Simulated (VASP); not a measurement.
Runs of VASP 6.6.1 on Lu. The structure is that of space group P6_3/mmc (No. 194), or close to it. The cells are those of the table. 

```csv
cell,gap on the mesh (eV),pressure (GPa)
"a = 3.372, b = 3.372, c = 10.836 Å, angles 90.0, 90.0, 120.0°, 4 atoms",none,(a)
"a = 3.329, b = 3.329, c = 10.695 Å, angles 90.0, 90.0, 120.0°, 4 atoms",none,0.3
"a = 3.284, b = 3.284, c = 10.550 Å, angles 90.0, 90.0, 120.0°, 4 atoms",none,2.5
"a = 3.415, b = 3.415, c = 10.973 Å, angles 90.0, 90.0, 120.0°, 4 atoms",none,-3.3
```

Alike in all rows: task single point; level LDA; potentials or basis VASP PAW PBE potentials, release 64 (Lu); no spin polarisation; k mesh 12 × 12 × 4; cutoff (eV) 520; smearing fermi-dirac 0.1 eV.

Fill in the values left out.

(a) -1.9.

Caveats: the PAW data sets were made with another functional, which shifts forces and pressure a little; spin-orbit coupling is left out, which moves the levels of the heavy elements; the cell stands under tension (at least some runs).

A k mesh can miss the band edges, and the runs leave out spin-orbit coupling on Lu.

A gap of «none» marks levels without a gap at the run's occupations.

Timing: 4 timed runs behind this (LDA single point; inputs of 4 atoms) took 4.7 to 7.9 min of wall time each, on one MPI rank of Intel Xeon Platinum 8488C (Sapphire Rapids). Launch command: `mpirun -np 1 vasp_std > vasp.out`. The hosts were shared, so the times are rough.
